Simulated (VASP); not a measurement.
# Rb3Sr (Fm-3m) in VASP: further runs

Rb3Sr is run at these levels: revPBE; tasks: single point.

All numbers are computed with VASP 6.6.1; they aren't measurements. Logs are shortened: lines on timing, memory, paths and dates and some standing lists are left out, and cuts for length are marked.

## Step 1: The cell of the first run

It takes space group Fm-3m (No. 225, cubic). The conventional cell has a = 11.131 Å, b = 11.131 Å, c = 11.131 Å, α = 90.00°, β = 90.00°, γ = 90.00°.

## Step 2: Single point, revPBE

The input, INCAR:

```
ALGO = Normal ; EDIFF = 1E-6
ENCUT = 500 ; GGA = RE
GGA_COMPAT = F ; ISIF = 2
ISMEAR = 1 ; LASPH = T
LCHARG = T ; LELF = T
LREAL = F ; LVHAR = T
LWAVE = F ; NBANDS = 26
NELM = 120 ; PREC = Accurate
SIGMA = 0.1
```

The input, KPOINTS:

```
k-points
0
Gamma
  3 3 3
```

The input, POSCAR:

```
Rb3Sr
1.0
    0.0000000000      5.5654100665      5.5654100665
    5.5654100665      0.0000000000      5.5654100665
    5.5654100665      5.5654100665      0.0000000000
Sr Rb
1 3
Direct
    0.0000000000      0.0000000000      0.0000000000
    0.5000000000      0.5000000000      0.5000000000
    0.2500000000      0.2500000000      0.2500000000
    0.7500000000      0.7500000000      0.7500000000
```

Potentials or basis: VASP PAW PBE potentials, release 64 (Sr_sv, Rb_sv).

Command:

```
> cat potpaw_PBE.64/Sr_sv/POTCAR potpaw_PBE.64/Rb_sv/POTCAR > POTCAR
> mpirun -np 1 vasp_std > vasp.out
```

OUTCAR:

```text
EDIFF = 1E-6
   ENCUT = 500
   GGA = RE
   ISIF = 2
   ISMEAR = 1
   LASPH = T
   LREAL = F
   NELM = 120
   PREC = Accurate

 ion  position               nearest neighbor table
   1  0.000  0.000  0.000-   4 4.82   4 4.82   4 4.82   3 4.82   4 4.82   3 4.82   3 4.82   3 4.82

   2  0.500  0.500  0.500-   3 4.82   3 4.82   3 4.82   3 4.82   4 4.82   4 4.82   4 4.82   4 4.82

   3  0.250  0.250  0.250-   1 4.82   1 4.82   1 4.82   1 4.82   2 4.82   2 4.82   2 4.82   2 4.82
                             4 5.57   4 5.57   4 5.57   4 5.57   4 5.57   4 5.57
   4  0.750  0.750  0.750-   2 4.82   2 4.82   2 4.82   1 4.82   2 4.82   1 4.82   1 4.82   1 4.82
                             3 5.57   3 5.57   3 5.57   3 5.57   3 5.57   3 5.57

  LATTYP: Found a face centered cubic cell.
 ALAT       =    11.1308201330

  Lattice vectors:

 A1 = (   0.0000000000,   5.5654100665,   5.5654100665)
 A2 = (   5.5654100665,   0.0000000000,   5.5654100665)
 A3 = (   5.5654100665,   5.5654100665,   0.0000000000)

Analysis of symmetry for initial positions (statically):
=====================================================================
 Subroutine PRICEL returns:
 Original cell was already a primitive cell.

 Routine SETGRP: Setting up the symmetry group for a
 face centered cubic supercell.

 Subroutine GETGRP returns: Found 48 space group operations
 (whereof 48 operations were pure point group operations)
 out of a pool of 48 trial point group operations.

The static configuration has the point symmetry O_h .

Analysis of symmetry for dynamics (positions and initial velocities):
=====================================================================
 Subroutine PRICEL returns:
 Original cell was already a primitive cell.

 Routine SETGRP: Setting up the symmetry group for a
 face centered cubic supercell.

 Subroutine GETGRP returns: Found 48 space group operations
 (whereof 48 operations were pure point group operations)
 out of a pool of 48 trial point group operations.

The dynamic configuration has the point symmetry O_h .

 Subroutine INISYM returns: Found 48 space group operations
 (whereof 48 operations are pure point group operations),
 and found     1 'primitive' translations

----------------------------------------------------------------------------------------

                                     Primitive cell

  volume of cell :     344.7637

  direct lattice vectors                    reciprocal lattice vectors
     0.000000000  5.565410067  5.565410067    -0.089840640  0.089840640  0.089840640
     5.565410067  0.000000000  5.565410067     0.089840640 -0.089840640  0.089840640
     5.565410067  5.565410067  0.000000000     0.089840640  0.089840640 -0.089840640

  length of vectors
     7.870678396  7.870678396  7.870678396     0.155608552  0.155608552  0.155608552

  position of ions in fractional coordinates (direct lattice)
     0.000000000  0.000000000  0.000000000
     0.500000000  0.500000000  0.500000000
     0.250000000  0.250000000  0.250000000
     0.750000000  0.750000000  0.750000000

  ion indices of the primitive-cell ions
   primitive index   ion index
                 1           1
                 2           2
                 3           3
                 4           4

----------------------------------------------------------------------------------------

 KPOINTS: k-points

Automatic generation of k-mesh.
 Grid dimensions read from file:
 generate k-points for:    3    3    3

 Generating k-lattice:

  Cartesian coordinates                     Fractional coordinates (reciprocal lattice)
    -0.029946880  0.029946880  0.029946880     0.333333333  0.000000000  0.000000000
     0.029946880 -0.029946880  0.029946880     0.000000000  0.333333333  0.000000000
     0.029946880  0.029946880 -0.029946880     0.000000000  0.000000000  0.333333333

  Length of vectors
     0.051869517  0.051869517  0.051869517

  Shift w.r.t. Gamma in fractional coordinates (k-lattice)
     0.000000000  0.000000000  0.000000000

 Subroutine IBZKPT returns following result:
 ===========================================

 Found      4 irreducible k-points:

 Following reciprocal coordinates:
            Coordinates               Weight
  0.000000  0.000000  0.000000      1.000000
  0.333333  0.000000  0.000000      8.000000
  0.333333  0.333333  0.000000      6.000000
 -0.333333  0.333333  0.000000     12.000000
   k-points           NKPTS =      4   k-points in BZ     NKDIM =      4   number of bands    NBANDS=     26
   number of dos      NEDOS =    301   number of ions     NIONS =      4
   total plane-waves  NPLWV = 216000
   dimension x,y,z NGX =    60 NGY =   60 NGZ =   60
   dimension x,y,z NGXF=   120 NGYF=  120 NGZF=  120
   ions per type =               1   3
   NGX,Y,Z   is equivalent  to a cutoff of  12.67, 12.67, 12.67 a.u.
   NGXF,Y,Z  is equivalent  to a cutoff of  25.35, 25.35, 25.35 a.u.
 SYSTEM =  unknown system
   PREC   = accura    normal or accurate (medium, high low for compatibility)
   ISTART =      0    job   : 0-new  1-cont  2-samecut
   ICHARG =      2    charge: 1-file 2-atom 10-const
   ISPIN  =      1    spin polarized calculation?
   LNONCOLLINEAR =      F non collinear calculations
   LSORBIT =      F    spin-orbit coupling
   LASPH  =      T    aspherical Exc in radial PAW
   ENCUT  =  500.0 eV  36.75 Ry    6.06 a.u.  14.35 14.35 14.35*2*pi/ulx,y,z
   NELM   =    120;   NELMIN=  2; NELMDL= -5     # of ELM steps
   EDIFF  = 0.1E-05   stopping-criterion for ELM
   LREAL  =      F    real-space projection
   EDIFFG = 0.1E-04   stopping-criterion for IOM
   NSW    =      0    number of steps for IOM
   IBRION =     -1    ionic relax: 0-MD 1-quasi-New 2-CG
   NFREE  =      0    steps in history (QN), initial steepest desc. (CG)
   ISIF   =      2    stress and relaxation
   ISYM   =      2    0-nonsym 1-usesym 2-fastsym
   POTIM  = 0.5000    time-step for ionic-motion
   TEBEG  =    0.0;   TEEND  =   0.0 temperature during run
   PSTRESS=    0.0 pullay stress
   NELECT =      37.0000    total number of electrons
   NUPDOWN=      -1.0000    fix difference up-down
   EMIN   =  10.00;   EMAX   =-10.00  energy-range for DOS
   EFERMI =   0.00;   METHOD = LEGACY
   ISMEAR =     1;   SIGMA  =   0.10  broadening in eV -4-tet -1-fermi 0-gaus
   EFERMI_NEDOS =   21; number of points for ismear=-14 and -15
   IALGO  =     38    algorithm
   IMIX   =      4    mixing-type and parameters
     AMIX     =   0.40;   BMIX     =  1.00
     AMIX_MAG =   1.60;   BMIX_MAG =  1.00
  volume/ion in A,a.u.               =      86.19       581.65
  Fermi-wavevector in a.u.,A,eV,Ry     =   0.777980  1.470168  8.234958  0.605252
  Thomas-Fermi vector in A             =   1.880780
   LORBIT       =      0    0 simple, 1 ext, 2 COOP (PROOUT), +10 PAW based schemes
   GGA     = RE    functional components
   LHFCALC =     F    Hartree Fock is set to
   AEXX    =    0.0000 exact exchange contribution
   IVDW    =     0    specifies the selected vdW correction
   LEPSILON=     F    determine dielectric tensor
   LRPA    =     F    only Hartree local field effects (RPA)
 non-spin polarized calculation
 Methfessel and Paxton  Order N= 1 SIGMA  =   0.10
  energy-cutoff  :      500.00
  volume of cell :      344.76
 maximum number of plane-waves:      8801
 NGX is ok and might be reduce to    60

 number of electron      37.0000001 magnetization

 Free energy of the ion-electron system (eV)
  ---------------------------------------------------
  ext. energy  EPLUGINS =         0.00000000
  ---------------------------------------------------
  free energy    TOTEN  =        -3.56861358 eV

  energy without entropy =       -3.56611361  energy(sigma->0) =       -3.56778026

 E-fermi :   0.4137     XC(G=0):  -5.6233

 val. band max:       -0.0122962733   @ k =   0.3333   0.3333   0.0000
 cond. band min:       0.4300502512   @ k =   0.3333   0.3333   0.0000
 fundamental gap:      0.4423465245
 Fermi energy:         0.4136753352

 k-point     1 :       0.0000    0.0000    0.0000
  band No.  band energies     occupation
      1     -37.6860      2.00000
      2     -28.6096      2.00000
      3     -28.4540      2.00000
      4     -28.4533      2.00000
      5     -19.6157      2.00000
      6     -19.6157      2.00000
[... 18 lines left out ...]
     25       1.1619     -0.00000
     26       2.0992     -0.00000

 k-point     2 :       0.3333    0.0000    0.0000
  band No.  band energies     occupation
      1     -37.6860      2.00000
      2     -28.6095      2.00000
      3     -28.4539      2.00000
      4     -28.4535      2.00000
      5     -19.6157      2.00000
      6     -19.6157      2.00000
[... 18 lines left out ...]
     25       1.4840     -0.00000
     26       2.1922     -0.00000

 k-point     3 :       0.3333    0.3333    0.0000
  band No.  band energies     occupation
      1     -37.6860      2.00000
      2     -28.6095      2.00000
      3     -28.4539      2.00000
      4     -28.4535      2.00000
      5     -19.6157      2.00000
      6     -19.6157      2.00000
[... 18 lines left out ...]
     25       1.6336     -0.00000
     26       2.7833      0.00000

 k-point     4 :      -0.3333    0.3333    0.0000
  band No.  band energies     occupation
      1     -37.6860      2.00000
      2     -28.6095      2.00000
      3     -28.4537      2.00000
      4     -28.4537      2.00000
      5     -19.6157      2.00000
      6     -19.6157      2.00000
[... 18 lines left out ...]
     25       1.6631     -0.00000
     26       2.4649      0.00000

------------------------ aborting loop because EDIFF is reached ----------------------------------------

  FORCE on cell =-STRESS in cart. coord.  units (eV):
  Direction    XX          YY          ZZ          XY          YZ          ZX
  --------------------------------------------------------------------------------------
  -------------------------------------------------------------------------------------
  Total       -0.0485933     -0.0485933     -0.0485933      0.0000000     -0.0000000      0.0000000
  in kB       -0.2258214     -0.2258214     -0.2258214      0.0000000     -0.0000000      0.0000000
  external PRESSURE =      -0.2258214 kB  Pullay stress =       0.0000000 kB

 VOLUME and BASIS-vectors are now :
 -----------------------------------------------------------------------------
  energy-cutoff  :      500.00
  volume of cell :      344.76
      direct lattice vectors                 reciprocal lattice vectors
     0.000000000  5.565410067  5.565410067    -0.089840640  0.089840640  0.089840640
     5.565410067  0.000000000  5.565410067     0.089840640 -0.089840640  0.089840640
     5.565410067  5.565410067  0.000000000     0.089840640  0.089840640 -0.089840640

 POSITION                                       TOTAL-FORCE (eV/Angst)
 -----------------------------------------------------------------------------------
      0.00000      0.00000      0.00000        -0.000000      0.000000     -0.000000
      5.56541      5.56541      5.56541        -0.000000      0.000000     -0.000000
      2.78271      2.78271      2.78271        -0.000000     -0.000000      0.000000
      8.34812      8.34812      8.34812         0.000000     -0.000000     -0.000000
 -----------------------------------------------------------------------------------
    total drift:                                0.000000      0.000000     -0.000000

  FREE ENERGIE OF THE ION-ELECTRON SYSTEM (eV)
  ---------------------------------------------------
  free  energy   TOTEN  =        -3.5686135813 eV

  energy  without entropy=       -3.5661136109  energy(sigma->0) =       -3.56778026
```

Run time: 56 s. Hardware: 1 thread of Intel Xeon 8481C, shared host; peak memory 0.49 GiB.

Results:

```yaml
Free_energy: -3.5686 eV
Pressure: 0.0 GPa
Band_gap_on_the_k_mesh: zero (an odd number of electrons rules out a gap without spin polarisation)
```

Levels at points of the mesh, in eV from the Fermi level:
```
           k point  band 14  band 15  band 16  band 17  band 18  band 19  band 20  band 21  band 22  band 23
(0.00, 0.00, 0.00)   -12.95   -12.95   -12.95    -2.52     0.61     0.61     0.67     0.67     0.67     0.75
```

Caveat: the PAW data sets were made with another functional, which shifts forces and pressure a little.

## Step 3: Single point, revPBE

This run uses another cell than the first one, of 85.34 Å³/atom.

The input, INCAR:

```
PREC     = Accurate       # precision mode
ENCUT    = 500            # plane-wave cutoff, eV
EDIFF    = 1E-6           # SCF threshold, eV
ISMEAR   = 1              # smearing method
SIGMA    = 0.1            # smearing width, eV
LREAL    = F              # projectors in reciprocal space
LASPH    = T              # aspherical terms in the spheres
NELM     = 120            # most SCF steps
ALGO     = Normal         # electronic algorithm
ISIF     = 2              # what is computed and relaxed
LWAVE    = F              # write WAVECAR
LCHARG   = T              # write CHGCAR
GGA      = RE             # functional
LELF     = T              # ELF
LVHAR    = T            
NBANDS   = 26             # bands
GGA_COMPAT= F
```

The input, KPOINTS:

```
regular mesh
0
Gamma
  3 3 3
```

The input, POSCAR:

```
Rb3Sr
1.0
    0.0000000000      5.5469814214      5.5469814214
    5.5469814214      0.0000000000      5.5469814214
    5.5469814214      5.5469814214      0.0000000000
Sr Rb
1 3
Direct
    0.0000000000      0.0000000000      0.0000000000
    0.5000000000      0.5000000000      0.5000000000
    0.2500000000      0.2500000000      0.2500000000
    0.7500000000      0.7500000000      0.7500000000
```

Potentials or basis: VASP PAW PBE potentials, release 64 (Sr_sv, Rb_sv).

Command:

```
> cat potpaw_PBE.64/Sr_sv/POTCAR potpaw_PBE.64/Rb_sv/POTCAR > POTCAR
> mpirun -np 1 vasp_std > vasp.out
```

It took 69 s on 1 thread of Intel Xeon (Emerald Rapids), shared host; peak memory 0.47 GiB.

Results (log left out):

```
Free energy            : -3.5686 eV
Pressure               : 0.0 GPa
Band gap on the k mesh : zero (an odd number of electrons rules out a gap without spin polarisation)
```

Levels at points of the mesh, in eV from the Fermi level:
```csv
k point,band 16,band 17,band 18,band 19,band 20,band 21
"(0.00, 0.00, 0.00)",-12.94,-2.53,0.60,0.60,0.67,0.67
```

Caveat: the PAW data sets were made with another functional, which shifts forces and pressure a little.

[end of part 1 of 2]

The gap in the log of VASP goes by the Fermi energy; the results here count the filled bands.